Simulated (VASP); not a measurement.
# Dy2H in VASP: a series of runs

Dy2H is run at these levels: PBE; tasks: single point, relaxation of cell and atoms.

Program: VASP 6.6.1. These are calculated values, not measurements. Logs are shortened: lines on timing, memory, paths and dates and some standing lists are left out, and cuts for length are marked.

**1. The cell of the first run**

It takes space group P-3m1 (No. 164, trigonal). Conventional cell: a = 3.617 Å, b = 3.617 Å, c = 5.561 Å, α = 90.00°, β = 90.00°, γ = 120.00°. Dy (site symmetry 3m) has 3 H at 2.49 Å and 12 Dy at 3.43 to 3.62 Å within 3.7 Å. H (site symmetry -3m) has 6 Dy at 2.49 Å within 3.3 Å.

The cell was built from a structure type or drawn by symmetry, and may not be a known phase.

**2. Single point, PBE**

Input file INCAR:

```
SYSTEM = Dy2H
PREC = Accurate ; ENCUT = 500
EDIFF = 1E-6 ; ISMEAR = 0
SIGMA = 0.1 ; LREAL = .False.
LASPH = .True. ; NELM = 200
ALGO = Normal ; ISIF = 2
LWAVE = .False. ; LCHARG = .False.
GGA = PE ; NBANDS = 16
GGA_COMPAT = .False. ; LMAXMIX = 6
```

Input file KPOINTS:

```
Automatic mesh
0
Gamma
  12 12 6
  0 0 0
```

Input file POSCAR:

```
Dy2H
1.0
    3.6168097266      0.0000000000      0.0000000000
   -1.8084048633      3.1322491039      0.0000000000
    0.0000000000      0.0000000000      5.5613179598
Dy H
2 1
Direct
    0.3333333333      0.6666666667      0.2443183490
    0.6666666667      0.3333333333      0.7556816510
    0.0000000000      0.0000000000      0.0000000000
```

Potentials or basis: VASP PAW PBE potentials, release 64 (Dy_3, H), 4f in core.

The run is started by

```console
> cat potpaw_PBE.64/Dy_3/POTCAR potpaw_PBE.64/H/POTCAR > POTCAR
> mpirun -np 1 vasp_std > vasp.out
```

OUTCAR:

```text
SYSTEM = Dy2H
   PREC = Accurate
   ENCUT = 500
   EDIFF = 1E-6
   ISMEAR = 0
   LREAL = .False.
   LASPH = .True.
   NELM = 200
   ISIF = 2
   GGA = PE

 ion  position               nearest neighbor table
   1  0.333  0.667  0.244-   2 3.43   2 3.43   2 3.43   2 3.53   2 3.53   2 3.53
   2  0.667  0.333  0.756-   1 3.43   1 3.43   1 3.43   1 3.53   1 3.53   1 3.53
   3  0.000  0.000  0.000-

  LATTYP: Found a hexagonal cell.
 ALAT       =     3.6168097266
 C/A-ratio  =     1.5376307797

  Lattice vectors:

 A1 = (   3.6168097266,   0.0000000000,   0.0000000000)
 A2 = (  -1.8084048633,   3.1322491039,   0.0000000000)
 A3 = (   0.0000000000,   0.0000000000,   5.5613179598)

Analysis of symmetry for initial positions (statically):
=====================================================================
 Subroutine PRICEL returns:
 Original cell was already a primitive cell.

 Routine SETGRP: Setting up the symmetry group for a
 hexagonal supercell.

 Subroutine GETGRP returns: Found 12 space group operations
 (whereof 12 operations were pure point group operations)
 out of a pool of 24 trial point group operations.

The static configuration has the point symmetry D_3d.

Analysis of symmetry for dynamics (positions and initial velocities):
=====================================================================
 Subroutine PRICEL returns:
 Original cell was already a primitive cell.

 Routine SETGRP: Setting up the symmetry group for a
 hexagonal supercell.

 Subroutine GETGRP returns: Found 12 space group operations
 (whereof 12 operations were pure point group operations)
 out of a pool of 24 trial point group operations.

The dynamic configuration has the point symmetry D_3d.

 Subroutine INISYM returns: Found 12 space group operations
 (whereof 12 operations are pure point group operations),
 and found     1 'primitive' translations

----------------------------------------------------------------------------------------

                                     Primitive cell

  volume of cell :      63.0028

  direct lattice vectors                    reciprocal lattice vectors
     3.616809727  0.000000000  0.000000000     0.276486759  0.159629705  0.000000000
    -1.808404863  3.132249104  0.000000000     0.000000000  0.319259410  0.000000000
     0.000000000  0.000000000  5.561317960     0.000000000  0.000000000  0.179813492

  length of vectors
     3.616809727  3.616809727  5.561317960     0.319259410  0.319259410  0.179813492

  position of ions in fractional coordinates (direct lattice)
     0.333333333  0.666666667  0.244318349
     0.666666667  0.333333333  0.755681651
     0.000000000  0.000000000  0.000000000

  ion indices of the primitive-cell ions
   primitive index   ion index
                 1           1
                 2           2
                 3           3

----------------------------------------------------------------------------------------

 KPOINTS: Automatic mesh

Automatic generation of k-mesh.
 Grid dimensions read from file:
 generate k-points for:   12   12    6

 Generating k-lattice:

  Cartesian coordinates                     Fractional coordinates (reciprocal lattice)
     0.023040563  0.013302475  0.000000000     0.083333333  0.000000000  0.000000000
     0.000000000  0.026604951  0.000000000     0.000000000  0.083333333  0.000000000
     0.000000000  0.000000000  0.029968915     0.000000000  0.000000000  0.166666667

  Length of vectors
     0.026604951  0.026604951  0.029968915

  Shift w.r.t. Gamma in fractional coordinates (k-lattice)
     0.000000000  0.000000000  0.000000000

 Subroutine IBZKPT returns following result:
 ===========================================

 Found    100 irreducible k-points:

 Following reciprocal coordinates:
            Coordinates               Weight
  0.000000  0.000000  0.000000      1.000000
  0.083333  0.000000  0.000000      6.000000
  0.166667  0.000000  0.000000      6.000000
  0.250000  0.000000  0.000000      6.000000
  0.333333  0.000000  0.000000      6.000000
  0.416667  0.000000  0.000000      6.000000
[... 16 lines left out ...]
  0.166667  0.000000  0.166667      6.000000
  0.000000  0.166667  0.166667      6.000000
 [... further k-points ...]
   k-points           NKPTS =    100   k-points in BZ     NKDIM =    100   number of bands    NBANDS=     16
   number of dos      NEDOS =    301   number of ions     NIONS =      3
   total plane-waves  NPLWV =  32928
   dimension x,y,z NGX =    28 NGY =   28 NGZ =   42
   dimension x,y,z NGXF=    56 NGYF=   56 NGZF=   84
   ions per type =               2   1
   NGX,Y,Z   is equivalent  to a cutoff of  12.87, 12.87, 12.56 a.u.
   NGXF,Y,Z  is equivalent  to a cutoff of  25.74, 25.74, 25.11 a.u.
 SYSTEM =  Dy2H
   PREC   = accura    normal or accurate (medium, high low for compatibility)
   ISTART =      0    job   : 0-new  1-cont  2-samecut
   ICHARG =      2    charge: 1-file 2-atom 10-const
   ISPIN  =      1    spin polarized calculation?
   LNONCOLLINEAR =      F non collinear calculations
   LSORBIT =      F    spin-orbit coupling
   LASPH  =      T    aspherical Exc in radial PAW
   ENCUT  =  500.0 eV  36.75 Ry    6.06 a.u.   6.59  6.59 10.14*2*pi/ulx,y,z
   NELM   =    200;   NELMIN=  2; NELMDL= -5     # of ELM steps
   EDIFF  = 0.1E-05   stopping-criterion for ELM
   LREAL  =      F    real-space projection
   EDIFFG = 0.1E-04   stopping-criterion for IOM
   NSW    =      0    number of steps for IOM
   IBRION =     -1    ionic relax: 0-MD 1-quasi-New 2-CG
   NFREE  =      0    steps in history (QN), initial steepest desc. (CG)
   ISIF   =      2    stress and relaxation
   ISYM   =      2    0-nonsym 1-usesym 2-fastsym
   POTIM  = 0.5000    time-step for ionic-motion
   TEBEG  =    0.0;   TEEND  =   0.0 temperature during run
   PSTRESS=    0.0 pullay stress
   NELECT =      19.0000    total number of electrons
   NUPDOWN=      -1.0000    fix difference up-down
   EMIN   =  10.00;   EMAX   =-10.00  energy-range for DOS
   EFERMI =   0.00;   METHOD = LEGACY
   ISMEAR =     0;   SIGMA  =   0.10  broadening in eV -4-tet -1-fermi 0-gaus
   EFERMI_NEDOS =   21; number of points for ismear=-14 and -15
   IALGO  =     38    algorithm
   IMIX   =      4    mixing-type and parameters
     AMIX     =   0.40;   BMIX     =  1.00
     AMIX_MAG =   1.60;   BMIX_MAG =  1.00
  volume/ion in A,a.u.               =      21.00       141.72
  Fermi-wavevector in a.u.,A,eV,Ry     =   1.097841  2.074619 16.398490  1.205255
  Thomas-Fermi vector in A             =   2.234208
   LORBIT       =      0    0 simple, 1 ext, 2 COOP (PROOUT), +10 PAW based schemes
   GGA     = PE    functional components
   LHFCALC =     F    Hartree Fock is set to
   AEXX    =    0.0000 exact exchange contribution
   IVDW    =     0    specifies the selected vdW correction
   LEPSILON=     F    determine dielectric tensor
   LRPA    =     F    only Hartree local field effects (RPA)
 non-spin polarized calculation
 Gauss-broadening in eV      SIGMA  =   0.10
  energy-cutoff  :      500.00
  volume of cell :       63.00
 maximum number of plane-waves:      1628
 NGX is ok and might be reduce to    28
   NGX = 13   NGY = 13   NGZ = 21

 number of electron      19.0000003 magnetization

 Free energy of the ion-electron system (eV)
  ---------------------------------------------------
  ext. energy  EPLUGINS =         0.00000000
  ---------------------------------------------------
  free energy    TOTEN  =       -13.17094772 eV

  energy without entropy =      -13.15917299  energy(sigma->0) =      -13.16506036

 E-fermi :   3.4022     XC(G=0): -10.0918

 val. band max:        3.3742862378   @ k =   0.2500   0.0833   0.0000
 cond. band min:       3.4078072831   @ k =   0.4167   0.0000   0.1667
 fundamental gap:      0.0335210453
 Fermi energy:         3.4021801984

 k-point     1 :       0.0000    0.0000    0.0000
  band No.  band energies     occupation
      1     -20.2986      2.00000
      2     -19.6753      2.00000
      3     -19.6753      2.00000
      4     -19.5514      2.00000
      5     -19.5514      2.00000
      6     -19.5055      2.00000
[... 8 lines left out ...]
     15       6.2815      0.00000
     16       6.2815      0.00000

 k-point     2 :       0.0833    0.0000    0.0000
  band No.  band energies     occupation
      1     -20.2827      2.00000
      2     -19.7055      2.00000
      3     -19.6861      2.00000
      4     -19.5837      2.00000
      5     -19.5546      2.00000
      6     -19.5131      2.00000
[... 8 lines left out ...]
     15       6.0503      0.00000
     16       6.1740      0.00000

 k-point     3 :       0.1667    0.0000    0.0000
  band No.  band energies     occupation
      1     -20.2373      2.00000
      2     -19.7885      2.00000
      3     -19.7146      2.00000
      4     -19.6684      2.00000
      5     -19.5640      2.00000
      6     -19.5365      2.00000
[... 8 lines left out ...]
     15       6.4173      0.00000
     16       6.4681      0.00000

 k-point     4 :       0.2500    0.0000    0.0000
  band No.  band energies     occupation
      1     -20.1694      2.00000
      2     -19.9031      2.00000
      3     -19.7766      2.00000
      4     -19.7514      2.00000
      5     -19.5786      2.00000
      6     -19.5755      2.00000
[... 8 lines left out ...]
     15       7.0029      0.00000
     16       7.1351      0.00000

 k-point     5 :       0.3333    0.0000    0.0000
  band No.  band energies     occupation
      1     -20.0936      2.00000
      2     -20.0157      2.00000
      3     -19.8761      2.00000
      4     -19.7867      2.00000
      5     -19.6272      2.00000
      6     -19.5945      2.00000
[... 8 lines left out ...]
     15       7.7511      0.00000
     16       7.9770      0.00000

 k-point     6 :       0.4167    0.0000    0.0000
  band No.  band energies     occupation
      1     -20.1095      2.00000
      2     -20.0205      2.00000
      3     -19.9347      2.00000
      4     -19.8118      2.00000
      5     -19.6820      2.00000
      6     -19.6067      2.00000
[... 8 lines left out ...]
     15       8.7049      0.00000
     16       8.8311      0.00000

 k-point     7 :       0.5000    0.0000    0.0000
  band No.  band energies     occupation
      1     -20.1389      2.00000
      2     -20.0103      2.00000
      3     -19.9355      2.00000
      4     -19.8208      2.00000
      5     -19.7104      2.00000
      6     -19.6112      2.00000
[... 8 lines left out ...]
     15       9.4220      0.00000
     16       9.5491      0.00000

 k-point     8 :       0.0833    0.0833    0.0000
  band No.  band energies     occupation
      1     -20.2520      2.00000
      2     -19.7551      2.00000
      3     -19.7185      2.00000
      4     -19.6320      2.00000
      5     -19.5652      2.00000
      6     -19.5287      2.00000
[... 8 lines left out ...]
     15       6.2164      0.00000
     16       6.4025      0.00000

 k-point     9 :       0.1667    0.0833    0.0000
  band No.  band energies     occupation
      1     -20.1952      2.00000
      2     -19.8453      2.00000
      3     -19.7853      2.00000
      4     -19.6964      2.00000
      5     -19.5838      2.00000
      6     -19.5600      2.00000
[... 8 lines left out ...]
     15       6.5847      0.00000
     16       7.0346      0.00000
[... 172 lines left out ...]
 k-point    19 :       0.3333    0.3333    0.0000
  band No.  band energies     occupation
      1     -20.0685      2.00000
      2     -19.9355      2.00000
      3     -19.9355      2.00000
      4     -19.8174      2.00000
      5     -19.8174      2.00000
      6     -19.7828      2.00000
[... 8 lines left out ...]
     15       8.3657      0.00000
     16       8.7466      0.00000

 k-point    20 :       0.0000    0.0000    0.1667
  band No.  band energies     occupation
      1     -20.2506      2.00000
      2     -19.6674      2.00000
      3     -19.6674      2.00000
      4     -19.5617      2.00000
      5     -19.5595      2.00000
      6     -19.5595      2.00000
[... 8 lines left out ...]
     15       6.6222      0.00000
     16       6.6222      0.00000

 k-point    21 :       0.0833    0.0000    0.1667
  band No.  band energies     occupation
      1     -20.2377      2.00000
      2     -19.6973      2.00000
      3     -19.6779      2.00000
      4     -19.6127      2.00000
      5     -19.5630      2.00000
      6     -19.5449      2.00000
[... 8 lines left out ...]
     15       6.5119      0.00000
     16       6.5630      0.00000

 k-point    22 :       0.0000    0.0833    0.1667
  band No.  band energies     occupation
      1     -20.2379      2.00000
      2     -19.6959      2.00000
      3     -19.6776      2.00000
      4     -19.6149      2.00000
      5     -19.5633      2.00000
      6     -19.5438      2.00000
[... 8 lines left out ...]
     15       6.5376      0.00000
     16       6.5892      0.00000

 k-point    23 :       0.1667    0.0000    0.1667
  band No.  band energies     occupation
      1     -20.2017      2.00000
      2     -19.7819      2.00000
      3     -19.7052      2.00000
      4     -19.6976      2.00000
      5     -19.5736      2.00000
      6     -19.5547      2.00000
[... 8 lines left out ...]
     15       6.4324      0.00000
     16       6.6541      0.00000

 k-point    24 :       0.0000    0.1667    0.1667
  band No.  band energies     occupation
      1     -20.2037      2.00000
      2     -19.7706      2.00000
      3     -19.7088      2.00000
      4     -19.7048      2.00000
      5     -19.5741      2.00000
      6     -19.5527      2.00000
[... 8 lines left out ...]
     15       6.6099      0.00000
     16       6.7322      0.00000

 [... further k-points ...]
[... 5 lines left out ...]
  --------------------------------------------------------------------------------------
  -------------------------------------------------------------------------------------
  Total        0.1455899      0.1455899      0.1306263      0.0000000      0.0000000      0.0000000
  in kB        3.7023901      3.7023901      3.3218609      0.0000000      0.0000000      0.0000000
  external PRESSURE =       3.5755471 kB  Pullay stress =       0.0000000 kB

 VOLUME and BASIS-vectors are now :
 -----------------------------------------------------------------------------
  energy-cutoff  :      500.00
  volume of cell :       63.00
      direct lattice vectors                 reciprocal lattice vectors
     3.616809727  0.000000000  0.000000000     0.276486759  0.159629705  0.000000000
    -1.808404863  3.132249104  0.000000000     0.000000000  0.319259410  0.000000000
     0.000000000  0.000000000  5.561317960     0.000000000  0.000000000  0.179813492

 POSITION                                       TOTAL-FORCE (eV/Angst)
 -----------------------------------------------------------------------------------
     -0.00000      2.08817      1.35873        -0.000000      0.000000     -0.000535
      1.80840      1.04408      4.20259         0.000000      0.000000      0.000535
      0.00000      0.00000      0.00000        -0.000000      0.000000      0.000000
 -----------------------------------------------------------------------------------
    total drift:                               -0.000000      0.000000      0.000000

  FREE ENERGIE OF THE ION-ELECTRON SYSTEM (eV)
  ---------------------------------------------------
  free  energy   TOTEN  =       -13.1709477225 eV

  energy  without entropy=      -13.1591729914  energy(sigma->0) =      -13.16506036
```

Run time: 33 s. Hardware: 1 thread of Intel Xeon 6975P-C (Granite Rapids), shared host; peak memory 0.23 GiB.

Results:

```
Free energy            : -13.1709 eV
Pressure               : 0.4 GPa
Band gap on the k mesh : zero (an odd number of electrons rules out a gap without spin polarisation)
```

Levels at points of the mesh, in eV from the Fermi level:
```csv
k point,band 6,band 7,band 8,band 9,band 10,band 11,band 12,band 13
"(0.00, 0.00, 0.00)",-22.91,-6.87,-2.31,-1.04,1.54,1.54,2.28,2.42
"(0.50, 0.00, 0.00)",-23.01,-5.14,-2.08,-1.21,-0.26,1.17,1.49,2.09
"(0.00, 0.00, 0.50)",-23.00,-6.21,-3.51,0.66,0.78,1.36,1.36,1.60
"(0.50, 0.00, 0.50)",-23.08,-5.27,-2.07,-0.18,0.11,0.42,1.43,2.43
```

Caveat: spin-orbit coupling is left out, which moves the levels of the heavy elements; the 4f electrons are frozen in the core, so they carry no moment and show no levels.

**3. Single point, PBE**

Input file INCAR:

```
PREC     = Accurate       # precision mode
ENCUT    = 500            # plane-wave cutoff, eV
EDIFF    = 1E-6           # SCF threshold, eV
ISMEAR   = 0              # smearing method
SIGMA    = 0.2            # smearing width, eV
LREAL    = False          # projectors in reciprocal space
LASPH    = True           # aspherical terms in the spheres
NELM     = 200            # most SCF steps
ALGO     = Normal         # electronic algorithm
ISIF     = 2              # what is computed and relaxed
LWAVE    = False          # write WAVECAR
LCHARG   = False          # write CHGCAR
GGA      = PE             # functional
NBANDS   = 28             # bands
GGA_COMPAT= False        
LMAXMIX  = 6              # l up to which the mixer works
```

Input file KPOINTS:

```
Automatic mesh
0
Gamma
  6 6 2
```

Input file POSCAR:

```
Dy2H
1.0
    3.6143299282      0.0018866198      0.0001165975
   -1.8055204444      3.1284535199      0.0002697844
    0.0003836014      0.0010115373     11.1327208124
Dy H
4 2
Direct
    0.3332019986      0.6666270191      0.1220432634
    0.3330907910      0.6665434755      0.6220591304
    0.6667557412      0.3333617290      0.3779606407
    0.6668249964      0.3334691344      0.8779451108
    0.9999945362      0.9998842337      0.5000240382
    0.0001319366      0.0001144084     -0.0000321834
```

Potentials or basis: VASP PAW PBE potentials, release 64 (Dy_3, H), 4f in core.

The run is started by

```console
> cat potpaw_PBE.64/Dy_3/POTCAR potpaw_PBE.64/H/POTCAR > POTCAR
> mpirun -np 1 vasp_std > vasp.out
```

Run time: 60 s. Hardware: 1 thread of Intel Xeon 6975P-C (Granite Rapids), shared host; peak memory 0.29 GiB.

It converged, with:

```
Free energy            : -26.3866 eV
Pressure               : 0.4 GPa
Band gap on the k mesh : zero (bands 19 and 20 overlap by 1.89 eV)
```

Forces in eV/Å, atoms in the order of the input:
```
Dy   0.000  0.000  0.002
Dy   0.000  0.000  0.001
Dy   0.000  0.000 -0.002
Dy   0.000  0.000 -0.001
H    0.000  0.000  0.000
H    0.000  0.000  0.001
```

Levels at points of the mesh, in eV from the Fermi level:
| k point | band 17 | band 18 | band 19 | band 20 | band 21 | band 22 |
| --- | --- | --- | --- | --- | --- | --- |
| (0.00, 0.00, 0.00) | -1.06 | 0.65 | 0.76 | 1.35 | 1.37 | 1.53 |
| (0.50, 0.00, 0.00) | -1.22 | -0.26 | -0.19 | 0.10 | 0.40 | 1.18 |
| (0.00, 0.50, 0.00) | -1.22 | -0.26 | -0.19 | 0.10 | 0.41 | 1.17 |
| (0.50, 0.50, 0.00) | -1.22 | -0.26 | -0.19 | 0.10 | 0.41 | 1.17 |
| (0.00, 0.00, 0.50) | -0.44 | -0.44 | 1.36 | 1.36 | 1.37 | 1.37 |
| (0.50, 0.00, 0.50) | -0.73 | -0.73 | -0.25 | -0.25 | 1.22 | 1.22 |
| (0.00, 0.50, 0.50) | -0.73 | -0.73 | -0.25 | -0.25 | 1.23 | 1.23 |
| (0.50, 0.50, 0.50) | -0.73 | -0.73 | -0.25 | -0.25 | 1.23 | 1.23 |

Caveat: spin-orbit coupling is left out, which moves the levels of the heavy elements; the 4f electrons are frozen in the core, so they carry no moment and show no levels. Spin polarisation is off, so any magnetic state and its effect on volume and gap are missing.

(Part 1 of 2 ends here.)
